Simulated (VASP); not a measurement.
# Ge (Fd-3m) in VASP: single point with r2SCAN

Aim: the single point of Ge with r2SCAN.

Everything below comes from runs of VASP 6.6.1. Logs are shortened: lines on timing, memory, paths and dates and some standing lists are left out, and cuts for length are marked.

## 1. The cell of the first run

Symmetry: Fd-3m, No. 227, cubic system. Conventional cell: a = 5.658 Å, b = 5.658 Å, c = 5.658 Å, α = 90.00°, β = 90.00°, γ = 90.00°. Ge (site symmetry -43m) has 4 Ge at 2.45 Å within 3.2 Å.

## 2. Single point, r2SCAN

Input file POSCAR:

```
Ge
1.0
    0.0000000000      8.4870000000      8.4870000000
    8.4870000000      0.0000000000      8.4870000000
    8.4870000000      8.4870000000      0.0000000000
Ge
54
Direct
    0.0000000000      0.0000000000      0.0000000000
    0.0000000000      0.0000000000      0.3333333300
    0.0000000000      0.0000000000      0.6666666700
    0.0000000000      0.3333333300      0.0000000000
    0.0000000000      0.3333333300      0.3333333300
    0.0000000000      0.3333333300      0.6666666700
    0.0000000000      0.6666666700      0.0000000000
    0.0000000000      0.6666666700      0.3333333300
    0.0000000000      0.6666666700      0.6666666700
    0.0833333300      0.0833333300      0.0833333300
    0.0833333300      0.0833333300      0.4166666700
    0.0833333300      0.0833333300      0.7500000000
    0.0833333300      0.4166666700      0.0833333300
    0.0833333300      0.4166666700      0.4166666700
    0.0833333300      0.4166666700      0.7500000000
    0.0833333300      0.7500000000      0.0833333300
    0.0833333300      0.7500000000      0.4166666700
    0.0833333300      0.7500000000      0.7500000000
    0.3333333300      0.0000000000      0.0000000000
    0.3333333300      0.0000000000      0.3333333300
    0.3333333300      0.0000000000      0.6666666700
    0.3333333300      0.3333333300      0.0000000000
    0.3333333300      0.3333333300      0.3333333300
    0.3333333300      0.3333333300      0.6666666700
    0.3333333300      0.6666666700      0.0000000000
    0.3333333300      0.6666666700      0.3333333300
    0.3333333300      0.6666666700      0.6666666700
    0.4166666700      0.0833333300      0.0833333300
    0.4166666700      0.0833333300      0.4166666700
    0.4166666700      0.0833333300      0.7500000000
    0.4166666700      0.4166666700      0.0833333300
    0.4166666700      0.4166666700      0.4166666700
    0.4166666700      0.4166666700      0.7500000000
    0.4166666700      0.7500000000      0.0833333300
    0.4166666700      0.7500000000      0.4166666700
    0.4166666700      0.7500000000      0.7500000000
    0.6666666700      0.0000000000      0.0000000000
    0.6666666700      0.0000000000      0.3333333300
    0.6666666700      0.0000000000      0.6666666700
    0.6666666700      0.3333333300      0.0000000000
    0.6666666700      0.3333333300      0.3333333300
    0.6666666700      0.3333333300      0.6666666700
    0.6666666700      0.6666666700      0.0000000000
    0.6666666700      0.6666666700      0.3333333300
    0.6666666700      0.6666666700      0.6666666700
    0.7500000000      0.0833333300      0.0833333300
    0.7500000000      0.0833333300      0.4166666700
    0.7500000000      0.0833333300      0.7500000000
    0.7500000000      0.4166666700      0.0833333300
    0.7500000000      0.4166666700      0.4166666700
    0.7500000000      0.4166666700      0.7500000000
    0.7500000000      0.7500000000      0.0833333300
    0.7500000000      0.7500000000      0.4166666700
    0.7500000000      0.7500000000      0.7500000000
```

Input file INCAR.step1:

```
PREC = Accurate
ENCUT = 520
ISMEAR = 0
SIGMA = 0.01
LREAL = Auto
LASPH = True
NELM = 100
NBANDS = 411
GGA = PE
ALGO = Normal
EDIFF = 1E-4
LWAVE = True
LCHARG = False
LUSENCCL = False
```

Input file INCAR.step2:

```
PREC = Accurate
ENCUT = 520
EDIFF = 1E-6
ISMEAR = 0
SIGMA = 0.01
LREAL = Auto
LASPH = True
NELM = 100
ALGO = Normal
ISIF = 2
LWAVE = False
LCHARG = False
METAGGA = R2SCAN
LMIXTAU = True
NBANDS = 411
ISTART = 1
LUSENCCL = False
```

Input file KPOINTS:

```
Automatic mesh
0
Gamma
  2 2 2
```

Potentials or basis: VASP PAW PBE potentials, release 64 (Ge_d).

Command:

```
$ cat potpaw_PBE.64/Ge_d/POTCAR > POTCAR
$ cp INCAR.step1 INCAR
$ mpirun -np 1 vasp_std > vasp.out
$ cp INCAR.step2 INCAR
$ mpirun -np 1 vasp_std > vasp.out
```

OUTCAR:

```text
PREC = Accurate
   ENCUT = 520
   EDIFF = 1E-6
   ISMEAR = 0
   LREAL = Auto
   LASPH = True
   NELM = 100
   ISIF = 2
   METAGGA = R2SCAN
   ISTART = 1

 ion  position               nearest neighbor table
   1  0.000  0.000  0.000-  10 2.45  12 2.45  16 2.45  46 2.45
   2  0.000  0.000  0.333-  10 2.45  11 2.45  17 2.45  47 2.45
   3  0.000  0.000  0.667-  12 2.45  11 2.45  18 2.45  48 2.45
   4  0.000  0.333  0.000-  10 2.45  13 2.45  15 2.45  49 2.45
   5  0.000  0.333  0.333-  11 2.45  13 2.45  50 2.45  14 2.45
   6  0.000  0.333  0.667-  12 2.45  14 2.45  15 2.45  51 2.45
[... 54 lines left out ...]
 A1 = (   0.0000000000,   8.4870000000,   8.4870000000)
 A2 = (   8.4870000000,   0.0000000000,   8.4870000000)
 A3 = (   8.4870000000,   8.4870000000,   0.0000000000)

Analysis of symmetry for initial positions (statically):
=====================================================================
 Subroutine PRICEL returns following result:

  LATTYP: Found a face centered cubic cell.
 ALAT       =     5.6579999434

  Lattice vectors:

 A1 = (   0.0000000000,   2.8289999717,   2.8289999717)
 A2 = (   2.8289999717,   0.0000000000,   2.8289999717)
 A3 = (   2.8289999717,   2.8289999717,   0.0000000000)

  27 primitive cells build up your supercell.

 Routine SETGRP: Setting up the symmetry group for a
 face centered cubic supercell.

 Subroutine GETGRP returns: Found 48 space group operations
 (whereof 24 operations were pure point group operations)
 out of a pool of 48 trial point group operations.

The static configuration has the point symmetry T_d .
 The point group associated with its full space group is O_h .

Analysis of symmetry for dynamics (positions and initial velocities):
=====================================================================
 Subroutine PRICEL returns following result:

  LATTYP: Found a face centered cubic cell.
 ALAT       =     5.6579999434

  Lattice vectors:

 A1 = (   0.0000000000,   2.8289999717,   2.8289999717)
 A2 = (   2.8289999717,   0.0000000000,   2.8289999717)
 A3 = (   2.8289999717,   2.8289999717,   0.0000000000)

  27 primitive cells build up your supercell.

 Routine SETGRP: Setting up the symmetry group for a
 face centered cubic supercell.

 Subroutine GETGRP returns: Found 48 space group operations
 (whereof 24 operations were pure point group operations)
 out of a pool of 48 trial point group operations.

The dynamic configuration has the point symmetry T_d .
[... 83 lines left out ...]
   NFREE  =      0    steps in history (QN), initial steepest desc. (CG)
   ISIF   =      2    stress and relaxation
   ISYM   =      2    0-nonsym 1-usesym 2-fastsym
   POTIM  = 0.5000    time-step for ionic-motion
   TEBEG  =    0.0;   TEEND  =   0.0 temperature during run
   PSTRESS=    0.0 pullay stress
   NELECT =     756.0000    total number of electrons
   NUPDOWN=      -1.0000    fix difference up-down
   EMIN   =  10.00;   EMAX   =-10.00  energy-range for DOS
   EFERMI =   0.00;   METHOD = LEGACY
   ISMEAR =     0;   SIGMA  =   0.01  broadening in eV -4-tet -1-fermi 0-gaus
   EFERMI_NEDOS =   21; number of points for ismear=-14 and -15
   IALGO  =     38    algorithm
   IMIX   =      4    mixing-type and parameters
     AMIX     =   0.40;   BMIX     =  1.00
     AMIX_MAG =   1.60;   BMIX_MAG =  1.00
  volume/ion in A,a.u.               =      22.64       152.79
  Fermi-wavevector in a.u.,A,eV,Ry     =   1.394712  2.635624 26.466349  1.945222
  Thomas-Fermi vector in A             =   2.518235
   LORBIT       =      0    0 simple, 1 ext, 2 COOP (PROOUT), +10 PAW based schemes
   METAGGA = R2SCAN    functional components
   LHFCALC =     F    Hartree Fock is set to
   AEXX    =    0.0000 exact exchange contribution
   IVDW    =     0    specifies the selected vdW correction
   LEPSILON=     F    determine dielectric tensor
   LRPA    =     F    only Hartree local field effects (RPA)
 non-spin polarized calculation
 Gauss-broadening in eV      SIGMA  =   0.01
  energy-cutoff  :      520.00
  volume of cell :     1222.62
 maximum number of plane-waves:     33079
 NGX is ok and might be reduce to    90

 number of electron     756.0000591 magnetization

 Free energy of the ion-electron system (eV)
  ---------------------------------------------------
  ext. energy  EPLUGINS =         0.00000000
  ---------------------------------------------------
  free energy    TOTEN  =      -748.04985069 eV

  energy without entropy =     -748.04985069  energy(sigma->0) =     -748.04985069

 E-fermi :   4.8979     XC(G=0): -10.8141

 val. band max:        4.8076628824   @ k =   0.0000   0.0000   0.0000
 cond. band min:       5.2121695264   @ k =   0.0000   0.0000   0.0000
 fundamental gap:      0.4045066440
 Fermi energy:         4.8979153336

 k-point     1 :       0.0000    0.0000    0.0000
  band No.  band energies     occupation
      1     -20.7406      2.00000
      2     -20.7406      2.00000
      3     -20.7406      2.00000
      4     -20.7406      2.00000
      5     -20.7406      2.00000
      6     -20.7406      2.00000
[... 1168 lines left out ...]
    389       6.6745      0.00000
    390       6.6745      0.00000
 [bands above 390 left out]

------------------------ aborting loop because EDIFF is reached ----------------------------------------

  FORCE on cell =-STRESS in cart. coord.  units (eV):
  Direction    XX          YY          ZZ          XY          YZ          ZX
  --------------------------------------------------------------------------------------
  -------------------------------------------------------------------------------------
  Total        4.2800412      4.2800412      4.2800412      0.0000000     -0.0000000     -0.0000000
  in kB        5.6087480      5.6087480      5.6087480      0.0000000     -0.0000000     -0.0000000
  external PRESSURE =       5.6087480 kB  Pullay stress =       0.0000000 kB

 VOLUME and BASIS-vectors are now :
 -----------------------------------------------------------------------------
  energy-cutoff  :      520.00
  volume of cell :     1222.62
      direct lattice vectors                 reciprocal lattice vectors
     0.000000000  8.487000000  8.487000000    -0.058913633  0.058913633  0.058913633
     8.487000000  0.000000000  8.487000000     0.058913633 -0.058913633  0.058913633
     8.487000000  8.487000000  0.000000000     0.058913633  0.058913633 -0.058913633

 POSITION                                       TOTAL-FORCE (eV/Angst)
 -----------------------------------------------------------------------------------
      0.00000      0.00000      0.00000        -0.000000      0.000000      0.000000
      2.82900      2.82900      0.00000        -0.000000      0.000000      0.000000
      5.65800      5.65800      0.00000        -0.000000      0.000000      0.000000
      2.82900      0.00000      2.82900        -0.000000      0.000000      0.000000
      5.65800      2.82900      2.82900        -0.000000      0.000000      0.000000
      8.48700      5.65800      2.82900        -0.000000      0.000000      0.000000
[... 46 lines left out ...]
      9.90150      9.90150     12.73050         0.000000      0.000000     -0.000000
     12.73050     12.73050     12.73050         0.000000     -0.000000      0.000000
 -----------------------------------------------------------------------------------
    total drift:                                0.000000      0.000000      0.000000

  FREE ENERGIE OF THE ION-ELECTRON SYSTEM (eV)
  ---------------------------------------------------
  free  energy   TOTEN  =      -748.0498506912 eV

  energy  without entropy=     -748.0498506912  energy(sigma->0) =     -748.04985069
```

Wall time 9.4 min (1 × NVIDIA H100 80GB with 1 thread of Intel Xeon Platinum 8481C at 2.70GHz (Sapphire Rapids), shared host); peak memory 2.6 GiB.

Results:

- Free energy: -748.0499 eV
- Pressure: 0.6 GPa
- Band gap on the k mesh: 0.40 eV

Caveat: the PAW data sets were made with another functional, which shifts forces and pressure a little. A k mesh can miss the band edges.
